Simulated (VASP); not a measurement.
# ZrV4Ge4 (a cell with a defect) in VASP: single point with PBE+U

Aim: the single point of ZrV4Ge4 (a cell with a defect) with PBE+U.

All numbers are computed with VASP 6.6.1; they aren't measurements. Logs are shortened: lines on timing, memory, paths and dates and some standing lists are left out, and cuts for length are marked.

## Step 1: The cell of the first run

The cell holds a defect, 9 atoms: a = 5.142 Å, b = 5.286 Å, c = 6.944 Å, α = 76.80°, β = 89.31°, γ = 119.19°.

## Step 2: Single point, PBE+U, collinear spin, ferromagnetic start

Input file INCAR:

```
SYSTEM = ZrV4Ge4
PREC = Accurate ; ENCUT = 520
EDIFF = 1E-7 ; ISMEAR = -1
SIGMA = 0.0357 ; LREAL = .False.
LASPH = .True. ; NELM = 150
ALGO = Normal ; ISIF = 2
LWAVE = .False. ; LCHARG = .True.
ISPIN = 2 ; MAGMOM = 0 0 0 0 0 2 2 2 2
LORBIT = 11 ; LMAXMIX = 4
LDAU = .True. ; LDAUTYPE = 2
LDAUL = -1 -1 2 ; LDAUU = 0 0 1.09
LDAUJ = 0 0 0 ; LDAUPRINT = 1
GGA = PE ; LELF = .True.
LVHAR = .True. ; ISYM = 0
NBANDS = 74
```

Input file KPOINTS:

```
Automatic mesh
0
Gamma
  4 4 3
  0.5 0.5 0
```

Input file POSCAR:

```
ZrV4Ge4
1.0
   -0.0041440000      5.1422490000     -0.0329490000
    4.6169200000     -2.5748160000     -0.0051240000
    1.8322970000      0.0421130000     -6.6982380000
Zr Ge V
1 4 4
Direct
    0.8536890000      0.0178580000      0.7592930000
    0.2541810000      0.2667550000      0.5025100000
    0.9866900000      0.7250520000      0.0011500000
    0.7325720000      0.7137440000      0.4936930000
    0.0155520000      0.2779130000      0.0081770000
    0.4796550000      0.7096290000      0.1443270000
    0.7880890000      0.3071600000      0.3477330000
    0.5088390000      0.2742130000      0.8663160000
    0.2256080000      0.7107490000      0.6564010000
```

Potentials or basis: VASP PAW PBE potentials, release 64 (Zr_sv, Ge_d, V_sv).

The run is started by

```
> cat potpaw_PBE.64/Zr_sv/POTCAR potpaw_PBE.64/Ge_d/POTCAR potpaw_PBE.64/V_sv/POTCAR > POTCAR
> mpirun -np 1 vasp_std > vasp.out
```

OUTCAR:

```text
SYSTEM = ZrV4Ge4
   PREC = Accurate
   ENCUT = 520
   EDIFF = 1E-7
   ISMEAR = -1
   LREAL = .False.
   LASPH = .True.
   NELM = 150
   ISIF = 2
   ISPIN = 2
   LORBIT = 11
   GGA = PE
   ISYM = 0

 ion  position               nearest neighbor table
   1  0.854  0.018  0.759-   2 2.31   3 2.36   5 2.36   4 2.60   8 2.88   6 2.89   9 3.01   7 3.03
                             9 3.09   8 3.13   9 3.21   8 3.31
   2  0.254  0.267  0.503-   1 2.31   4 2.43   7 2.72   6 2.76   9 2.82   7 2.83   9 2.86   8 2.86
                             4 2.86
   3  0.987  0.725  0.001-   1 2.36   5 2.43   7 2.65   9 2.71   6 2.74   8 2.76   6 2.77   8 2.82
                             5 2.87
   4  0.733  0.714  0.494-   2 2.43   1 2.60   7 2.70   6 2.77   9 2.79   9 2.82   8 2.83   2 2.86

   5  0.016  0.278  0.008-   1 2.36   3 2.43   7 2.69   9 2.71   8 2.72   6 2.74   8 2.79   6 2.84
                             3 2.87
   6  0.480  0.710  0.144-   3 2.74   5 2.74   2 2.76   3 2.77   4 2.77   5 2.84   1 2.89
   7  0.788  0.307  0.348-   3 2.65   5 2.69   4 2.70   2 2.72   2 2.83   1 3.03
   8  0.509  0.274  0.866-   5 2.72   3 2.76   5 2.79   3 2.82   4 2.83   2 2.86   1 2.88   1 3.13
                             1 3.31
   9  0.226  0.711  0.656-   5 2.71   3 2.71   4 2.79   2 2.82   4 2.82   2 2.86   1 3.01   1 3.09
                             1 3.21

IMPORTANT INFORMATION: All symmetrisations will be switched off!
NOSYMM: (Re-)initialisation of all symmetry stuff for point group C_1.

----------------------------------------------------------------------------------------

                                     Primitive cell

  volume of cell :     158.7436

  direct lattice vectors                    reciprocal lattice vectors
    -0.004144000  5.142249000 -0.032949000     0.108646545  0.194753273  0.030944613
     4.616920000 -2.574816000 -0.005124000     0.216970101  0.000555171  0.059355467
     1.832297000  0.042113000 -6.698238000    -0.000700416 -0.000958427 -0.149490617

  length of vectors
     5.142356229  5.286364911  6.944456646     0.225145460  0.224943114  0.149495330

  position of ions in fractional coordinates (direct lattice)
     0.853689000  0.017858000  0.759293000
     0.254181000  0.266755000  0.502510000
     0.986690000  0.725052000  0.001150000
     0.732572000  0.713744000  0.493693000
     0.015552000  0.277913000  0.008177000
     0.479655000  0.709629000  0.144327000
     0.788089000  0.307160000  0.347733000
     0.508839000  0.274213000  0.866316000
     0.225608000  0.710749000  0.656401000

  ion indices of the primitive-cell ions
   primitive index   ion index
                 1           1
                 2           2
                 3           3
                 4           4
                 5           5
                 6           6
                 7           7
                 8           8
[... 259 lines left out ...]
 cond. band min:       7.7798426324   @ k =   0.3750   0.1250  -0.0000
 fundamental gap:      0.0145250143
 Fermi energy:         7.7763272677

 spin component 1

 k-point     1 :       0.1250    0.1250   -0.0000
  band No.  band energies     occupation
      1     -57.3480      1.00000
      2     -57.3394      1.00000
      3     -56.6206      1.00000
      4     -55.5483      1.00000
      5     -40.2835      1.00000
      6     -31.2417      1.00000
[... 1789 lines left out ...]
     71       9.7346      0.00000
     72      10.1560      0.00000
 Fermi energy:         7.7763272677

 spin component 2

 k-point     1 :       0.1250    0.1250   -0.0000
  band No.  band energies     occupation
      1     -57.4067      1.00000
      2     -57.0231      1.00000
      3     -55.4157      1.00000
      4     -55.3909      1.00000
      5     -40.3002      1.00000
      6     -31.2760      1.00000
[... 1789 lines left out ...]
     71      10.2712      0.00000
     72      10.4535      0.00000
 [bands above 72 left out]

------------------------ aborting loop because EDIFF is reached ----------------------------------------

  FORCE on cell =-STRESS in cart. coord.  units (eV):
  Direction    XX          YY          ZZ          XY          YZ          ZX
  --------------------------------------------------------------------------------------
  -------------------------------------------------------------------------------------
  Total        5.5567951     -1.3064122      7.5144984      0.7530170      1.7817944     -0.7590474
  in kB       56.0839602    -13.1854366     75.8427878      7.6000962     17.9834036     -7.6609595
  external PRESSURE =      39.5804371 kB  Pullay stress =       0.0000000 kB

 VOLUME and BASIS-vectors are now :
 -----------------------------------------------------------------------------
  energy-cutoff  :      520.00
  volume of cell :      158.74
      direct lattice vectors                 reciprocal lattice vectors
    -0.004144000  5.142249000 -0.032949000     0.108646545  0.194753273  0.030944613
     4.616920000 -2.574816000 -0.005124000     0.216970101  0.000555171  0.059355467
     1.832297000  0.042113000 -6.698238000    -0.000700416 -0.000958427 -0.149490617

 POSITION                                       TOTAL-FORCE (eV/Angst)
 -----------------------------------------------------------------------------------
      1.47016      4.37588     -5.11414        -2.414618     -5.005590      1.595323
      2.15128      0.64138     -3.37567         0.411989      2.574414      3.757609
      3.34553      3.20698     -0.04393        -0.481372      1.764808     -3.129371
      4.19686      1.95010     -3.33467         0.183394      0.656269      1.068594
      1.29802     -0.63526     -0.05671         1.759389      0.554555     -3.161755
      3.53876      0.64542     -0.98618        -0.204606     -0.123061     -0.285194
      2.05202      3.27631     -2.35674         0.242840     -0.034326     -0.368274
      2.85126      1.94701     -5.82096         0.498989     -0.146750      0.019720
      4.48326     -0.64227     -4.40781         0.003996     -0.240318      0.503350
 -----------------------------------------------------------------------------------
    total drift:                                0.001391      0.000189     -0.000244

  FREE ENERGIE OF THE ION-ELECTRON SYSTEM (eV)
  ---------------------------------------------------
  free  energy   TOTEN  =       -55.9871749740 eV

  energy  without entropy=      -55.9542664100  energy(sigma->0) =      -55.97072069

 total charge

# of ion       s       p       d       tot
------------------------------------------
    1        2.231   6.027   2.081  10.339
    2        1.154   1.328  10.067  12.549
    3        1.149   1.352  10.071  12.571
    4        1.137   1.247  10.046  12.430
    5        1.151   1.338  10.069  12.557
    6        2.204   6.126   2.981  11.310
    7        2.203   6.126   2.956  11.285
    8        2.201   6.127   3.007  11.335
    9        2.197   6.129   3.000  11.326
--------------------------------------------------
tot         15.625  35.799  54.277 105.702

 magnetization (x)

# of ion       s       p       d       tot
------------------------------------------
    1       -0.001  -0.001  -0.026  -0.029
    2       -0.002  -0.006   0.001  -0.006
    3       -0.001   0.000   0.001   0.001
    4       -0.003  -0.029   0.004  -0.028
    5       -0.001  -0.019   0.004  -0.016
    6       -0.029  -0.027  -1.849  -1.905
    7       -0.009  -0.009  -0.396  -0.414
    8        0.028   0.021   1.956   2.005
    9        0.024   0.022   1.922   1.968
--------------------------------------------------
tot          0.006  -0.047   1.617   1.576
```

OSZICAR:

```text
N       E                     dE             d eps       ncg     rms          rms(c)
DAV:   1     0.208623128251E+04    0.20862E+04   -0.56769E+04  9506   0.383E+03
DAV:   2     0.325543971846E+03   -0.17607E+04   -0.16976E+04  7112   0.115E+03
DAV:   3    -0.201523335855E+02   -0.34570E+03   -0.33207E+03  7178   0.323E+02
[... 30 lines left out ...]
DAV:  34    -0.559871720411E+02   -0.70214E-05   -0.50315E-05  9344   0.212E-02    0.148E-02
DAV:  35    -0.559871734905E+02   -0.14494E-05   -0.22627E-05  7912   0.136E-02    0.684E-03
DAV:  36    -0.559871742871E+02   -0.79661E-06   -0.15477E-05  8072   0.124E-02    0.582E-03
DAV:  37    -0.559871748241E+02   -0.53697E-06   -0.40449E-06  7534   0.649E-03    0.310E-03
DAV:  38    -0.559871749356E+02   -0.11151E-06   -0.77114E-07  6736   0.441E-03    0.136E-03
DAV:  39    -0.559871749740E+02   -0.38381E-07   -0.23691E-07  5056   0.256E-03
   1 F= -.55987175E+02 E0= -.55970721E+02  d E =-.329086E-01  mag=     1.7696
```

Wall time 17 min (1 thread of Intel Xeon 6975P-C (Granite Rapids), shared host); peak memory 0.61 GiB.

What came out:

* Free energy: -55.9872 eV
* Pressure: 4.0 GPa
* Largest force: 5.782 eV/Å
* Net moment: 1.77 μB per cell
* Site moments: Zr -0.03; Ge -0.01, +0.00, -0.03, -0.02; V -1.91, -0.41, +2.00, +1.97 μB
* Valence electrons inside the program's atomic spheres: Zr 10.34; Ge 12.55, 12.57, 12.43, 12.56; V 11.31, 11.29, 11.34, 11.33

Forces in eV/Å, atoms in the order of the input:
```
Zr  -2.415 -5.006  1.595
Ge   0.412  2.574  3.758
Ge  -0.481  1.765 -3.129
Ge   0.183  0.656  1.069
Ge   1.759  0.555 -3.162
V   -0.205 -0.123 -0.285
V    0.243 -0.034 -0.368
V    0.499 -0.147  0.020
V    0.004 -0.240  0.503
```

Stress tensor (GPa, compression positive):
```
 5.61  0.76 -0.77
 0.76 -1.32  1.80
-0.77  1.80  7.58
```

Levels at points of the mesh, in eV from the Fermi level:
Spin up:
| k point | band 58 | band 59 | band 60 | band 61 | band 62 | band 63 | band 64 | band 65 |
| --- | --- | --- | --- | --- | --- | --- | --- | --- |
| (0.12, 0.12, 0.00) | -0.73 | -0.58 | -0.31 | -0.15 | 0.21 | 0.47 | 0.77 | 0.98 |
Spin down:
```csv
k point,band 55,band 56,band 57,band 58,band 59,band 60,band 61,band 62,band 63,band 64
"(0.12, 0.12, 0.00)",-1.27,-1.19,-0.89,-0.79,0.07,0.22,0.50,0.60,0.90,0.94
```

Eigenvalues of the final occupation matrices:
| site | spin | trace | eigenvalues |
| --- | --- | --- | --- |
| site 6 d | 1 | 0.57 | 0.07 0.08 0.11 0.14 0.17 |
| site 6 d | 2 | 2.43 | 0.32 0.42 0.48 0.57 0.64 |
| site 7 d | 1 | 1.29 | 0.14 0.18 0.27 0.33 0.38 |
| site 7 d | 2 | 1.69 | 0.22 0.26 0.30 0.38 0.53 |
| site 8 d | 1 | 2.50 | 0.30 0.38 0.56 0.62 0.64 |
| site 8 d | 2 | 0.53 | 0.06 0.08 0.10 0.13 0.16 |
| site 9 d | 1 | 2.48 | 0.32 0.40 0.53 0.58 0.64 |
| site 9 d | 2 | 0.55 | 0.06 0.09 0.11 0.12 0.16 |

Caveat: the U is typed as a test and isn't derived for this compound. The state reached can hang on the start; a lower one may exist.
